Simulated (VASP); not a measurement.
# Cr (Fm-3m) in VASP: single point with LDA

Aim: the single point of Cr with LDA.

All numbers are computed with VASP 6.6.1; they aren't measurements. Logs are shortened: lines on timing, memory, paths and dates and some standing lists are left out, and cuts for length are marked.

## Step 1: The cell of the first run

The structure is cubic, space group Fm-3m (No. 225). Conventional cell: a = 3.552 Å, b = 3.552 Å, c = 3.552 Å, α = 90.00°, β = 90.00°, γ = 90.00°. Cr (site symmetry m-3m) has 12 Cr at 2.51 Å within 3.3 Å.

This isn't the form of Cr at room conditions, which is bcc.

## Step 2: Single point, LDA

The input, INCAR:

```
ALGO = Normal ; EDIFF = 1E-6
ENCUT = 520 ; ISIF = 2
ISMEAR = -1 ; LASPH = True
LCHARG = True ; LELF = True
LREAL = False ; LVHAR = True
LWAVE = False ; NBANDS = 12
NELM = 100 ; PREC = Accurate
SIGMA = 0.13605693000000002
```

The input, KPOINTS:

```
k-points
0
Gamma
  16 16 16
```

The input, POSCAR:

```
Cr
1.0
    0.0000000000      1.7758608533      1.7758608533
    1.7758608533      0.0000000000      1.7758608533
    1.7758608533      1.7758608533      0.0000000000
Cr
1
Direct
    0.0000000000      0.0000000000      0.0000000000
```

Potentials or basis: VASP PAW LDA potentials, release 64 (Cr_pv).

Started as:

```console
> cat potpaw_LDA.64/Cr_pv/POTCAR > POTCAR
> mpirun -np 1 vasp_std > vasp.out
```

OUTCAR:

```text
EDIFF = 1E-6
   ENCUT = 520
   ISIF = 2
   ISMEAR = -1
   LASPH = True
   LREAL = False
   NELM = 100
   PREC = Accurate

 ion  position               nearest neighbor table
   1  0.000  0.000  0.000-

  LATTYP: Found a face centered cubic cell.
 ALAT       =     3.5517217066

  Lattice vectors:

 A1 = (   0.0000000000,   1.7758608533,   1.7758608533)
 A2 = (   1.7758608533,   0.0000000000,   1.7758608533)
 A3 = (   1.7758608533,   1.7758608533,   0.0000000000)

Analysis of symmetry for initial positions (statically):
=====================================================================
 Subroutine PRICEL returns:
 Original cell was already a primitive cell.

 Routine SETGRP: Setting up the symmetry group for a
 face centered cubic supercell.

 Subroutine GETGRP returns: Found 48 space group operations
 (whereof 48 operations were pure point group operations)
 out of a pool of 48 trial point group operations.

The static configuration has the point symmetry O_h .

Analysis of symmetry for dynamics (positions and initial velocities):
=====================================================================
 Subroutine PRICEL returns:
 Original cell was already a primitive cell.

 Routine SETGRP: Setting up the symmetry group for a
 face centered cubic supercell.

 Subroutine GETGRP returns: Found 48 space group operations
 (whereof 48 operations were pure point group operations)
 out of a pool of 48 trial point group operations.

The dynamic configuration has the point symmetry O_h .

 Subroutine INISYM returns: Found 48 space group operations
 (whereof 48 operations are pure point group operations),
 and found     1 'primitive' translations

----------------------------------------------------------------------------------------

                                     Primitive cell

  volume of cell :      11.2010

  direct lattice vectors                    reciprocal lattice vectors
     0.000000000  1.775860853  1.775860853    -0.281553591  0.281553591  0.281553591
     1.775860853  0.000000000  1.775860853     0.281553591 -0.281553591  0.281553591
     1.775860853  1.775860853  0.000000000     0.281553591  0.281553591 -0.281553591

  length of vectors
     2.511446504  2.511446504  2.511446504     0.487665124  0.487665124  0.487665124

  position of ions in fractional coordinates (direct lattice)
     0.000000000  0.000000000  0.000000000

  ion indices of the primitive-cell ions
   primitive index   ion index
                 1           1

----------------------------------------------------------------------------------------

 KPOINTS: k-points

Automatic generation of k-mesh.
 Grid dimensions read from file:
 generate k-points for:   16   16   16

 Generating k-lattice:

  Cartesian coordinates                     Fractional coordinates (reciprocal lattice)
    -0.017597099  0.017597099  0.017597099     0.062500000  0.000000000  0.000000000
     0.017597099 -0.017597099  0.017597099     0.000000000  0.062500000  0.000000000
     0.017597099  0.017597099 -0.017597099     0.000000000  0.000000000  0.062500000

  Length of vectors
     0.030479070  0.030479070  0.030479070

  Shift w.r.t. Gamma in fractional coordinates (k-lattice)
     0.000000000  0.000000000  0.000000000

 Subroutine IBZKPT returns following result:
 ===========================================

 Found    145 irreducible k-points:

 Following reciprocal coordinates:
            Coordinates               Weight
  0.000000  0.000000  0.000000      1.000000
  0.062500  0.000000  0.000000      8.000000
  0.125000  0.000000  0.000000      8.000000
  0.187500  0.000000  0.000000      8.000000
  0.250000  0.000000  0.000000      8.000000
  0.312500  0.000000  0.000000      8.000000
[... 16 lines left out ...]
 -0.125000  0.062500  0.000000     24.000000
 -0.062500  0.062500  0.000000     12.000000
 [... further k-points ...]
   k-points           NKPTS =    145   k-points in BZ     NKDIM =    145   number of bands    NBANDS=     12
   number of dos      NEDOS =    301   number of ions     NIONS =      1
   total plane-waves  NPLWV =   8000
   dimension x,y,z NGX =    20 NGY =   20 NGZ =   20
   dimension x,y,z NGXF=    40 NGYF=   40 NGZF=   40
   ions per type =               1
   NGX,Y,Z   is equivalent  to a cutoff of  13.24, 13.24, 13.24 a.u.
   NGXF,Y,Z  is equivalent  to a cutoff of  26.48, 26.48, 26.48 a.u.
 SYSTEM =  unknown system
   PREC   = accura    normal or accurate (medium, high low for compatibility)
   ISTART =      0    job   : 0-new  1-cont  2-samecut
   ICHARG =      2    charge: 1-file 2-atom 10-const
   ISPIN  =      1    spin polarized calculation?
   LNONCOLLINEAR =      F non collinear calculations
   LSORBIT =      F    spin-orbit coupling
   LASPH  =      T    aspherical Exc in radial PAW
   ENCUT  =  520.0 eV  38.22 Ry    6.18 a.u.   4.67  4.67  4.67*2*pi/ulx,y,z
   NELM   =    100;   NELMIN=  2; NELMDL= -5     # of ELM steps
   EDIFF  = 0.1E-05   stopping-criterion for ELM
   LREAL  =      F    real-space projection
   EDIFFG = 0.1E-04   stopping-criterion for IOM
   NSW    =      0    number of steps for IOM
   IBRION =     -1    ionic relax: 0-MD 1-quasi-New 2-CG
   NFREE  =      0    steps in history (QN), initial steepest desc. (CG)
   ISIF   =      2    stress and relaxation
   ISYM   =      2    0-nonsym 1-usesym 2-fastsym
   POTIM  = 0.5000    time-step for ionic-motion
   TEBEG  =    0.0;   TEEND  =   0.0 temperature during run
   PSTRESS=    0.0 pullay stress
   NELECT =      12.0000    total number of electrons
   NUPDOWN=      -1.0000    fix difference up-down
   EMIN   =  10.00;   EMAX   =-10.00  energy-range for DOS
   EFERMI =   0.00;   METHOD = LEGACY
   ISMEAR =    -1;   SIGMA  =   0.14  broadening in eV -4-tet -1-fermi 0-gaus
   EFERMI_NEDOS =   21; number of points for ismear=-14 and -15
   IALGO  =     38    algorithm
   IMIX   =      4    mixing-type and parameters
     AMIX     =   0.40;   BMIX     =  1.00
     AMIX_MAG =   1.60;   BMIX_MAG =  1.00
  volume/ion in A,a.u.               =      11.20        75.59
  Fermi-wavevector in a.u.,A,eV,Ry     =   1.675134  3.165545 38.178970  2.806075
  Thomas-Fermi vector in A             =   2.759807
   LORBIT       =      0    0 simple, 1 ext, 2 COOP (PROOUT), +10 PAW based schemes
   GGA     = CA    functional components
   LHFCALC =     F    Hartree Fock is set to
   AEXX    =    0.0000 exact exchange contribution
   IVDW    =     0    specifies the selected vdW correction
   LEPSILON=     F    determine dielectric tensor
   LRPA    =     F    only Hartree local field effects (RPA)
 non-spin polarized calculation
  energy-cutoff  :      520.00
  volume of cell :       11.20
 maximum number of plane-waves:       314
   NGX =  9   NGY =  9   NGZ =  9

 number of electron      11.9999997 magnetization

 Free energy of the ion-electron system (eV)
  ---------------------------------------------------
  ext. energy  EPLUGINS =         0.00000000
  ---------------------------------------------------
  free energy    TOTEN  =       -10.26562857 eV

  energy without entropy =      -10.16631689  energy(sigma->0) =      -10.21597273

 E-fermi :  10.9827     XC(G=0): -14.1682

 val. band max:       10.9807749234   @ k =  -0.4375   0.1875   0.0625
 cond. band min:      10.9976992844   @ k =   0.2500   0.1875   0.0000
 fundamental gap:      0.0169243610
 Fermi energy:        10.9826703084

 k-point     1 :       0.0000    0.0000    0.0000
  band No.  band energies     occupation
      1     -30.8885      2.00000
      2     -30.8885      2.00000
      3     -30.8885      2.00000
      4       3.3522      2.00000
      5      10.4911      1.94746
      6      10.4911      1.94746
      7      10.4911      1.94746
      8      12.3631      0.00008
      9      12.3631      0.00008
     10      16.8029      0.00000
     11      31.2046      0.00000
     12      37.0968      0.00000

 k-point     2 :       0.0625    0.0000    0.0000
  band No.  band energies     occupation
      1     -30.9302      2.00000
      2     -30.8936      2.00000
      3     -30.8936      2.00000
      4       3.5198      2.00000
      5      10.4091      1.97091
      6      10.5485      1.92097
      7      10.5485      1.92097
      8      12.3302      0.00010
      9      12.3302      0.00010
     10      16.8029      0.00000
     11      31.2931      0.00000
     12      35.7686      0.00000

 k-point     3 :       0.1250    0.0000    0.0000
  band No.  band energies     occupation
      1     -31.0482      2.00000
      2     -30.9082      2.00000
      3     -30.9082      2.00000
      4       4.0038      2.00000
      5      10.1962      1.99384
      6      10.6897      1.79196
      7      10.6897      1.79196
      8      12.2670      0.00016
      9      12.2670      0.00016
     10      16.8028      0.00000
     11      31.2832      0.00000
     12      33.6242      0.00000
[... 286 lines left out ...]
 k-point    23 :      -0.1250    0.0625    0.0000
  band No.  band energies     occupation
      1     -31.1181      2.00000
      2     -30.9464      2.00000
      3     -30.9070      2.00000
      4       4.3642      2.00000
      5      10.0227      1.99828
      6      10.7900      1.60951
      7      10.8000      1.58582
      8      12.0375      0.00086
      9      12.4476      0.00004
     10      16.8028      0.00000
     11      31.1422      0.00000
     12      32.7630      0.00000

 k-point    24 :      -0.0625    0.0625    0.0000
  band No.  band energies     occupation
      1     -30.9888      2.00000
      2     -30.9172      2.00000
      3     -30.8952      2.00000
      4       3.7929      2.00000
      5      10.2651      1.98980
      6      10.6313      1.85947
      7      10.6600      1.82929
      8      12.1878      0.00028
      9      12.3818      0.00007
     10      16.8029      0.00000
     11      31.3907      0.00000
     12      34.5431      0.00000

 [... further k-points ...]

------------------------ aborting loop because EDIFF is reached ----------------------------------------

  FORCE on cell =-STRESS in cart. coord.  units (eV):
  Direction    XX          YY          ZZ          XY          YZ          ZX
  --------------------------------------------------------------------------------------
  -------------------------------------------------------------------------------------
  Total       -0.0653868     -0.0653868     -0.0653868     -0.0000000     -0.0000000      0.0000000
  in kB       -9.3528479     -9.3528479     -9.3528479     -0.0000000     -0.0000000      0.0000000
  external PRESSURE =      -9.3528479 kB  Pullay stress =       0.0000000 kB

 VOLUME and BASIS-vectors are now :
 -----------------------------------------------------------------------------
  energy-cutoff  :      520.00
  volume of cell :       11.20
      direct lattice vectors                 reciprocal lattice vectors
     0.000000000  1.775860853  1.775860853    -0.281553591  0.281553591  0.281553591
     1.775860853  0.000000000  1.775860853     0.281553591 -0.281553591  0.281553591
     1.775860853  1.775860853  0.000000000     0.281553591  0.281553591 -0.281553591

 POSITION                                       TOTAL-FORCE (eV/Angst)
 -----------------------------------------------------------------------------------
      0.00000      0.00000      0.00000         0.000000      0.000000      0.000000
 -----------------------------------------------------------------------------------
    total drift:                                0.000000      0.000000      0.000000

  FREE ENERGIE OF THE ION-ELECTRON SYSTEM (eV)
  ---------------------------------------------------
  free  energy   TOTEN  =       -10.2656285674 eV

  energy  without entropy=      -10.1663168879  energy(sigma->0) =      -10.21597273
```

Wall time 12 s (1 thread of Intel Xeon Platinum 8375C at 2.90GHz (Ice Lake), shared host); peak memory 0.13 GiB.

What came out:

| Item | Value |
| --- | --- |
| Free energy | -10.2656 eV |
| Pressure | -0.9 GPa |
| Band gap on the k mesh | zero (bands 6 and 7 overlap by 3.16 eV) |

Caveat: the run has no spin polarisation. Spin polarisation is off, so any magnetic state and its effect on volume and gap are missing.
